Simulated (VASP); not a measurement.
# Cu (a cell with a defect) in VASP: single point with PBEsol

Aim: the single point of Cu (a cell with a defect) with PBEsol.

Everything below comes from runs of VASP 6.6.1. Logs are shortened: lines on timing, memory, paths and dates and some standing lists are left out, and cuts for length are marked.

## 1. The cell of the first run

The cell holds a defect, 26 atoms: a = 7.560 Å, b = 7.560 Å, c = 7.560 Å, α = 60.00°, β = 60.00°, γ = 60.00°.

## 2. Single point, PBEsol

The input, INCAR:

```
PREC = Accurate ; ENCUT = 520
EDIFF = 1E-6 ; ISMEAR = 1
SIGMA = 0.1 ; LREAL = Auto
LASPH = T ; NELM = 80
ALGO = Fast ; ISIF = 2
LWAVE = F ; LCHARG = T
GGA = PS ; LELF = T
LVHAR = T ; NBANDS = 162
```

The input, KPOINTS:

```
Automatic mesh
0
Gamma
  4 4 4
```

The input, POSCAR:

```
Cu
1.0
    0.0000000000      5.3454650035      5.3454650035
    5.3454650035      0.0000000000      5.3454650035
    5.3454650035      5.3454650035      0.0000000000
Cu
26
Direct
    0.0000000000      0.0000000000      0.3299167215
    0.0000000000      0.0000000000      0.6700832785
    0.0000000000      0.3299167215      0.0000000000
   -0.0000592852      0.3333530951      0.3333530951
    0.0000000000      0.3299167215      0.6700832785
    0.0000000000      0.6700832785      0.0000000000
    0.0000000000      0.6700832785      0.3299167215
    0.0000592852      0.6666469049      0.6666469049
    0.3299167215      0.0000000000      0.0000000000
    0.3333530951     -0.0000592852      0.3333530951
    0.3299167215      0.0000000000      0.6700832785
    0.3333530951      0.3333530951     -0.0000592852
    0.3333530951      0.3333530951      0.3333530951
    0.3327076931      0.3327076931      0.6672923069
    0.3299167215      0.6700832785      0.0000000000
    0.3327076931      0.6672923069      0.3327076931
    0.3327076931      0.6672923069      0.6672923069
    0.6700832785      0.0000000000      0.0000000000
    0.6700832785      0.0000000000      0.3299167215
    0.6666469049      0.0000592852      0.6666469049
    0.6700832785      0.3299167215      0.0000000000
    0.6672923069      0.3327076931      0.3327076931
    0.6672923069      0.3327076931      0.6672923069
    0.6666469049      0.6666469049      0.0000592852
    0.6672923069      0.6672923069      0.3327076931
    0.6666469049      0.6666469049      0.6666469049
```

Potentials or basis: VASP PAW PBE potentials, release 64 (Cu).

Started as:

```console
$ cat potpaw_PBE.64/Cu/POTCAR > POTCAR
$ mpirun -np 1 vasp_std > vasp.out
```

OUTCAR:

```text
PREC = Accurate
   ENCUT = 520
   EDIFF = 1E-6
   ISMEAR = 1
   LREAL = Auto
   LASPH = T
   NELM = 80
   ISIF = 2
   GGA = PS

 ion  position               nearest neighbor table
   1  0.000  0.000  0.330-   3 2.49   7 2.49   9 2.49  19 2.49  16 2.52  22 2.52  20 2.53   8 2.53
                             4 2.53  10 2.53   2 2.57
   2  0.000  0.000  0.670-   5 2.49   6 2.49  11 2.49  18 2.49  17 2.52  23 2.52   4 2.53  10 2.53
                            20 2.53   8 2.53   1 2.57
   3  0.000  0.330  0.000-   1 2.49   5 2.49   9 2.49  21 2.49  14 2.52  22 2.52   8 2.53  24 2.53
                            12 2.53   4 2.53   6 2.57
   4  1.000  0.333  0.333-  23 2.52  25 2.52  22 2.52  10 2.52  12 2.52  13 2.52   5 2.53   7 2.53
                             6 2.53   2 2.53   1 2.53   3 2.53
   5  0.000  0.330  0.670-   2 2.49   3 2.49  11 2.49  21 2.49  14 2.52  23 2.52   4 2.53   8 2.53
                            13 2.53  26 2.53   7 2.57
   6  0.000  0.670  0.000-   2 2.49   7 2.49  15 2.49  18 2.49  17 2.52  25 2.52   4 2.53  12 2.53
                            24 2.53   8 2.53   3 2.57
   7  0.000  0.670  0.330-   1 2.49   6 2.49  15 2.49  19 2.49  16 2.52  25 2.52   4 2.53   8 2.53
                            13 2.53  26 2.53   5 2.57
   8  0.000  0.667  0.667-  14 2.52  16 2.52  17 2.52  20 2.52  24 2.52  26 2.52   5 2.53   7 2.53
                             1 2.53   3 2.53   2 2.53   6 2.53
   9  0.330  0.000  0.000-   1 2.49   3 2.49  11 2.49  15 2.49  14 2.52  16 2.52  20 2.53  24 2.53
[... 21 lines left out ...]
  20  0.667  0.000  0.667-  14 2.52  22 2.52  23 2.52   8 2.52  24 2.52  26 2.52  11 2.53  19 2.53
                             9 2.53   1 2.53   2 2.53  18 2.53
  21  0.670  0.330  0.000-   3 2.49   5 2.49  18 2.49  19 2.49  22 2.52  23 2.52  12 2.53  24 2.53
                            13 2.53  26 2.53  15 2.57
  22  0.667  0.333  0.333-   1 2.52   3 2.52  19 2.52  21 2.52  13 2.52  20 2.52  24 2.52   4 2.52
                            14 2.53  23 2.53  16 2.53  25 2.53
  23  0.667  0.333  0.667-   2 2.52   5 2.52  18 2.52  21 2.52  26 2.52  12 2.52   4 2.52  20 2.52
                            14 2.53  22 2.53  25 2.53  17 2.53
  24  0.667  0.667  0.000-  16 2.52  22 2.52  25 2.52   8 2.52  20 2.52  26 2.52  21 2.53  15 2.53
                             9 2.53   3 2.53  18 2.53   6 2.53
  25  0.667  0.667  0.333-   6 2.52   7 2.52  18 2.52  19 2.52  26 2.52  10 2.52   4 2.52  24 2.52
                            22 2.53  23 2.53  16 2.53  17 2.53
  26  0.667  0.667  0.667-  17 2.52  23 2.52  25 2.52   8 2.52  24 2.52  20 2.52  19 2.53   5 2.53
                            21 2.53  11 2.53  15 2.53   7 2.53

  LATTYP: Found a face centered cubic cell.
 ALAT       =    10.6909300070

  Lattice vectors:

 A1 = (   0.0000000000,   5.3454650035,   5.3454650035)
 A2 = (   5.3454650035,   0.0000000000,   5.3454650035)
 A3 = (   5.3454650035,   5.3454650035,   0.0000000000)

Analysis of symmetry for initial positions (statically):
=====================================================================
 Subroutine PRICEL returns:
 Original cell was already a primitive cell.

 Routine SETGRP: Setting up the symmetry group for a
 face centered cubic supercell.

 Subroutine GETGRP returns: Found 48 space group operations
 (whereof 48 operations were pure point group operations)
 out of a pool of 48 trial point group operations.

The static configuration has the point symmetry O_h .

Analysis of symmetry for dynamics (positions and initial velocities):
=====================================================================
 Subroutine PRICEL returns:
 Original cell was already a primitive cell.

 Routine SETGRP: Setting up the symmetry group for a
 face centered cubic supercell.

 Subroutine GETGRP returns: Found 48 space group operations
 (whereof 48 operations were pure point group operations)
 out of a pool of 48 trial point group operations.

The dynamic configuration has the point symmetry O_h .

 Subroutine INISYM returns: Found 48 space group operations
 (whereof 48 operations are pure point group operations),
 and found     1 'primitive' translations

----------------------------------------------------------------------------------------

                                     Primitive cell

  volume of cell :     305.4826

  direct lattice vectors                    reciprocal lattice vectors
     0.000000000  5.345465004  5.345465004    -0.093537232  0.093537232  0.093537232
     5.345465004  0.000000000  5.345465004     0.093537232 -0.093537232  0.093537232
     5.345465004  5.345465004  0.000000000     0.093537232  0.093537232 -0.093537232

  length of vectors
     7.559629105  7.559629105  7.559629105     0.162011238  0.162011238  0.162011238

[... 69 lines left out ...]
     0.023384308 -0.023384308  0.023384308     0.000000000  0.250000000  0.000000000
     0.023384308  0.023384308 -0.023384308     0.000000000  0.000000000  0.250000000

  Length of vectors
     0.040502810  0.040502810  0.040502810

  Shift w.r.t. Gamma in fractional coordinates (k-lattice)
     0.000000000  0.000000000  0.000000000

 Subroutine IBZKPT returns following result:
 ===========================================

 Found      8 irreducible k-points:

 Following reciprocal coordinates:
            Coordinates               Weight
  0.000000  0.000000  0.000000      1.000000
  0.250000  0.000000  0.000000      8.000000
  0.500000  0.000000  0.000000      4.000000
  0.250000  0.250000  0.000000      6.000000
  0.500000  0.250000  0.000000     24.000000
 -0.250000  0.250000  0.000000     12.000000
  0.500000  0.500000  0.000000      3.000000
 -0.250000  0.500000  0.250000      6.000000
   k-points           NKPTS =      8   k-points in BZ     NKDIM =      8   number of bands    NBANDS=    162
   number of dos      NEDOS =    301   number of ions     NIONS =     26
   total plane-waves  NPLWV = 175616
   dimension x,y,z NGX =    56 NGY =   56 NGZ =   56
   dimension x,y,z NGXF=   112 NGYF=  112 NGZF=  112
   ions per type =              26
   NGX,Y,Z   is equivalent  to a cutoff of  12.32, 12.32, 12.32 a.u.
   NGXF,Y,Z  is equivalent  to a cutoff of  24.63, 24.63, 24.63 a.u.
 SYSTEM =  unknown system
   PREC   = accura    normal or accurate (medium, high low for compatibility)
   ISTART =      0    job   : 0-new  1-cont  2-samecut
   ICHARG =      2    charge: 1-file 2-atom 10-const
   ISPIN  =      1    spin polarized calculation?
   LNONCOLLINEAR =      F non collinear calculations
   LSORBIT =      F    spin-orbit coupling
   LASPH  =      T    aspherical Exc in radial PAW
   ENCUT  =  520.0 eV  38.22 Ry    6.18 a.u.  14.06 14.06 14.06*2*pi/ulx,y,z
   NELM   =     80;   NELMIN=  2; NELMDL= -5     # of ELM steps
   EDIFF  = 0.1E-05   stopping-criterion for ELM
   LREAL  =      T    real-space projection
   EDIFFG = 0.1E-04   stopping-criterion for IOM
   NSW    =      0    number of steps for IOM
   IBRION =     -1    ionic relax: 0-MD 1-quasi-New 2-CG
   NFREE  =      0    steps in history (QN), initial steepest desc. (CG)
   ISIF   =      2    stress and relaxation
   ISYM   =      2    0-nonsym 1-usesym 2-fastsym
   POTIM  = 0.5000    time-step for ionic-motion
   TEBEG  =    0.0;   TEEND  =   0.0 temperature during run
   PSTRESS=    0.0 pullay stress
   NELECT =     286.0000    total number of electrons
   NUPDOWN=      -1.0000    fix difference up-down
   EMIN   =  10.00;   EMAX   =-10.00  energy-range for DOS
   EFERMI =   0.00;   METHOD = LEGACY
   ISMEAR =     1;   SIGMA  =   0.10  broadening in eV -4-tet -1-fermi 0-gaus
   EFERMI_NEDOS =   21; number of points for ismear=-14 and -15
   IALGO  =     68    algorithm
   IMIX   =      4    mixing-type and parameters
     AMIX     =   0.40;   BMIX     =  1.00
     AMIX_MAG =   1.60;   BMIX_MAG =  1.00
  volume/ion in A,a.u.               =      11.75        79.29
  Fermi-wavevector in a.u.,A,eV,Ry     =   1.601529  3.026450 34.897498  2.564894
  Thomas-Fermi vector in A             =   2.698493
   LORBIT       =      0    0 simple, 1 ext, 2 COOP (PROOUT), +10 PAW based schemes
   GGA     = PS    functional components
   LHFCALC =     F    Hartree Fock is set to
   AEXX    =    0.0000 exact exchange contribution
   IVDW    =     0    specifies the selected vdW correction
   LEPSILON=     F    determine dielectric tensor
   LRPA    =     F    only Hartree local field effects (RPA)
 non-spin polarized calculation
 RMM-DIIS sequential band-by-band and
 Methfessel and Paxton  Order N= 1 SIGMA  =   0.10
  energy-cutoff  :      520.00
  volume of cell :      305.48
 maximum number of plane-waves:      8291
   NGX = 29   NGY = 29   NGZ = 29

 number of electron     286.0000033 magnetization

 Free energy of the ion-electron system (eV)
  ---------------------------------------------------
  ext. energy  EPLUGINS =         0.00000000
  ---------------------------------------------------
  free energy    TOTEN  =      -110.59493589 eV

  energy without entropy =     -110.57820335  energy(sigma->0) =     -110.58935837

 E-fermi :   7.3587     XC(G=0): -12.9041

 val. band max:        7.3453593234   @ k =   0.5000   0.2500   0.0000
 cond. band min:       7.3699086207   @ k =  -0.2500   0.5000   0.2500
 fundamental gap:      0.0245492972
 Fermi energy:         7.3586875861

 k-point     1 :       0.0000    0.0000    0.0000
  band No.  band energies     occupation
      1      -2.0445      2.00000
      2       1.2331      2.00000
      3       1.3163      2.00000
      4       1.3163      2.00000
      5       1.3163      2.00000
      6       1.3551      2.00000
[... 1253 lines left out ...]
    154      10.0613      0.00000
    155      10.0613      0.00000
 [bands above 155 left out]

------------------------ aborting loop because EDIFF is reached ----------------------------------------

  FORCE on cell =-STRESS in cart. coord.  units (eV):
  Direction    XX          YY          ZZ          XY          YZ          ZX
  --------------------------------------------------------------------------------------
  -------------------------------------------------------------------------------------
  Total       -2.8995500     -2.8995500     -2.8995500      0.0000000     -0.0000000     -0.0000000
  in kB      -15.2073913    -15.2073913    -15.2073913      0.0000000     -0.0000000     -0.0000000
  external PRESSURE =     -15.2073913 kB  Pullay stress =       0.0000000 kB

 VOLUME and BASIS-vectors are now :
 -----------------------------------------------------------------------------
  energy-cutoff  :      520.00
  volume of cell :      305.48
      direct lattice vectors                 reciprocal lattice vectors
     0.000000000  5.345465004  5.345465004    -0.093537232  0.093537232  0.093537232
     5.345465004  0.000000000  5.345465004     0.093537232 -0.093537232  0.093537232
     5.345465004  5.345465004  0.000000000     0.093537232  0.093537232 -0.093537232

 POSITION                                       TOTAL-FORCE (eV/Angst)
 -----------------------------------------------------------------------------------
      1.76356      1.76356      0.00000        -0.003951     -0.003951     -0.000000
      3.58191      3.58191      0.00000         0.003951      0.003951     -0.000000
      1.76356      0.00000      1.76356        -0.003951     -0.000000     -0.003951
      3.56385      7.12708      7.12708        -0.002212      0.002212      0.002212
      5.34547      3.58191      1.76356        -0.000000      0.003951     -0.003951
      3.58191      0.00000      3.58191         0.003951     -0.000000      0.003951
[... 18 lines left out ...]
      5.34547      5.34547      7.13398        -0.000000     -0.000000     -0.001324
      7.12708      7.12708      7.12708         0.002212      0.002212      0.002212
 -----------------------------------------------------------------------------------
    total drift:                               -0.000000     -0.000000      0.000000

  FREE ENERGIE OF THE ION-ELECTRON SYSTEM (eV)
  ---------------------------------------------------
  free  energy   TOTEN  =      -110.5949358877 eV

  energy  without entropy=     -110.5782033470  energy(sigma->0) =     -110.58935837
```

Run time: 9.9 min. Hardware: 1 thread of Intel Xeon 6975P-C (Granite Rapids), shared host; peak memory 0.57 GiB.

What came out:

```
Free energy            : -110.5949 eV
Pressure               : -1.5 GPa
Largest force          : 0.006 eV/Å
Band gap on the k mesh : zero (bands 143 and 144 overlap by 1.89 eV)
```

Forces in eV/Å, atoms in the order of the input:
```
Cu  -0.004 -0.004  0.000
Cu   0.004  0.004  0.000
Cu  -0.004  0.000 -0.004
Cu  -0.002  0.002  0.002
Cu   0.000  0.004 -0.004
Cu   0.004  0.000  0.004
Cu   0.000 -0.004  0.004
Cu   0.002 -0.002 -0.002
Cu   0.000 -0.004 -0.004
Cu   0.002 -0.002  0.002
Cu   0.004  0.000 -0.004
Cu   0.002  0.002 -0.002
Cu  -0.002 -0.002 -0.002
Cu   0.000  0.000  0.001
Cu   0.004 -0.004  0.000
Cu   0.000  0.001  0.000
Cu  -0.001  0.000  0.000
Cu   0.000  0.004  0.004
Cu  -0.004  0.000  0.004
Cu  -0.002  0.002 -0.002
Cu  -0.004  0.004  0.000
Cu   0.001  0.000  0.000
Cu   0.000 -0.001  0.000
Cu  -0.002 -0.002  0.002
Cu   0.000  0.000 -0.001
Cu   0.002  0.002  0.002
```

Levels at points of the mesh, in eV from the Fermi level:
```csv
k point,band 140,band 141,band 142,band 143,band 144,band 145,band 146,band 147,band 148,band 149
"(0.00, 0.00, 0.00)",-1.68,-1.67,-1.67,-1.67,-1.67,-1.65,3.37,3.37,3.37,3.46
"(0.50, 0.00, 0.00)",-0.32,-0.32,-0.12,-0.11,-0.11,-0.08,1.32,1.32,1.47,1.55
"(0.50, 0.50, 0.00)",0.10,0.11,0.20,0.20,0.25,0.56,0.56,0.60,0.60,0.79
```

Caveat: the PAW data sets were made with another functional, which shifts forces and pressure a little.

The gap in the log of VASP goes by the Fermi energy; the results here count the filled bands.